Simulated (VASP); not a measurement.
GeCl5: single point with PBE

Crystal: GeCl5.

```
Ge Cl
1.0
     3.73089    0.00000    0.00000
    -1.86544    3.23104    0.00000
     0.00000    0.00000   14.10604
Ge Cl
1 5
Direct
  0.00000 0.00000 0.00000
  0.66667 0.33333 0.11738
  0.00000 0.00000 0.37003
  0.66667 0.33333 0.50000
  0.00000 0.00000 0.62997
  0.66667 0.33333 0.88262
```

The cell was generated, and may not be a known phase.

```
Program             : VASP 6.6.1
Task                : single point
Functional          : PBE
Potentials or basis : VASP PAW PBE potentials, release 64 (Ge_d, Cl)
Cutoff              : 520 eV
k mesh              : 12 × 12 × 4
Occupations         : gaussian, width 0.1 eV
Spin                : no spin polarisation
```

* Pressure: -0.1 GPa
* Band gap on the k mesh: zero (an odd number of electrons rules out a gap without spin polarisation)

Levels at points of the mesh, in eV from the Fermi level:
| k point | band 21 | band 22 | band 23 | band 24 | band 25 | band 26 | band 27 | band 28 |
| --- | --- | --- | --- | --- | --- | --- | --- | --- |
| (0.00, 0.00, 0.00) | -0.75 | -0.75 | -0.72 | -0.24 | -0.24 | -0.18 | 3.28 | 4.12 |
| (0.50, 0.00, 0.00) | -1.28 | -1.13 | -0.90 | -0.14 | -0.02 | 0.06 | 2.62 | 4.24 |
| (0.00, 0.00, 0.50) | -0.88 | -0.75 | -0.75 | -0.24 | -0.24 | -0.11 | 3.27 | 4.12 |
| (0.50, 0.00, 0.50) | -1.39 | -1.14 | -0.93 | -0.13 | 0.00 | 0.06 | 2.62 | 4.24 |

Wall time 4 min on 1 thread of Intel(R) Xeon(R) 6975P-C (Granite Rapids) (shared host), peak memory 0.43 GiB.

Caveat: this functional lacks dispersion, which binds layers or chains, so the pressure and a relaxed spacing across them are unreliable; an odd number of electrons without spin polarisation forces a metal; a magnetic or distorted state may lie lower.
